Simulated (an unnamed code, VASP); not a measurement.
## Two plane-wave programs on Co

Contents of INCAR:

```
PREC = Accurate ; ENCUT = 600
EDIFF = 1E-6 ; ISMEAR = -1
SIGMA = 0.05 ; LREAL = F
LASPH = T ; NELM = 150
ALGO = Normal ; ISIF = 3
LWAVE = F ; LCHARG = F
ISPIN = 2 ; MAGMOM = 2 2 2 2
LORBIT = 11 ; LMAXMIX = 4
GGA = RP ; IBRION = 2
NSW = 60 ; EDIFFG = -0.01
```

File KPOINTS:

```
Automatic mesh
0
Gamma
  12 12 4
```

Contents of POSCAR:

```
Co
1.0
    2.4705617809      0.0000000000      0.0000000000
   -1.2352808905      2.1395692639      0.0000000000
    0.0000000000      0.0000000000      8.0882338000
Co
4
Direct
    0.6666666667      0.3333333333      0.7500000000
    0.0000000000      0.0000000000      0.5000000000
    0.3333333333      0.6666666667      0.2500000000
    0.0000000000      0.0000000000      0.0000000000
```

Contents of input.yaml:

```yaml
crystal:
  lattice:
    - [2.4705617809, 0.0, 0.0]
    - [-1.2352808905, 2.1395692639, 0.0]
    - [0.0, 0.0, 8.0882338]
  atoms:
    - { symbol: Co, position: [0.6666666667, 0.3333333333, 0.75], spin: 2.0 }
    - { symbol: Co, position: [0.0, 0.0, 0.5], spin: 2.0 }
    - { symbol: Co, position: [0.3333333333, 0.6666666667, 0.25], spin: 2.0 }
    - { symbol: Co, position: [0.0, 0.0, 0.0], spin: 2.0 }
hamiltonian:
  xc: rpbe
  pseudopotentials: { kind: paw }
magnetization:
  spin_polarized: true
kpoints:
  mp_grid: { grid: [12, 12, 4] }
scf:
  occupations: { method: fermi_dirac, width: 0.05 }
output:
  forces: true
  stress: true
relax:
  f_tol: 0.01
  max_steps: 40
  cell: { stress_tol: 0.05 }
```

Alike in both runs: task relaxation of cell and atoms; functional RPBE; k mesh 12 × 12 × 4; occupations fermi-dirac, width 0.05 eV; collinear spin.

|  | VASP | unnamed code |
| --- | --- | --- |
| version | VASP 6.6.1 | unnamed code |
| potentials or method | VASP PAW PBE potentials, release 64 (Co) | unnamed-code PAW |
| plane-wave cutoff (eV) | 600 | 420 |
| valence electrons in the cell | 36 | 68 |

The unnamed code gave:

```
net moment per atom (μB)                                                      : 1.70
size of the moment on the site where the two differ most (μB)                 : 1.79
relaxed volume (Å³/atom)                                                      : 11.23
relaxed length of the cell vector where the two differ most in proportion (Å) : 8.162
```

Q: Estimate VASP's values.

A: net moment per atom (μB): 1.69; size of the moment on the site where the two differ most (μB): 1.72; relaxed volume (Å³/atom): 11.19; relaxed length of the cell vector where the two differ most in proportion (Å): 8.148.

VASP's potentials were made for PBE, not for RPBE. Site moments also hang on the region over which each program counts them. VASP's potentials hold 36 valence electrons a cell and the unnamed code's 68, so a difference there can come from the potentials and not from the codes.

Noted on the unnamed code's run: the plane-wave basis is chosen anew once the cell has moved, so the energies of steps on either side of that aren't comparable.

Time and hardware:

|  | VASP | unnamed code |
| --- | --- | --- |
| wall time | not given | 54 s |
| run on | 1 core | 2 threads |
| processor | Intel Xeon 6975P-C (Granite Rapids) | Arm Neoverse V1 |
| launch command | `mpirun -np 1 vasp_std > vasp.out` | `dft run input.yaml --threads 2 --pin off --max-ram 5632MiB --backend cpu --events-out ev --progress --plain --runs-dir out` |

Each time is that of a single run on a shared host, so it is rough. The unnamed code's time covers its whole relaxation, of 7 steps. The unnamed code was a development build. These times show the scale of the cost.
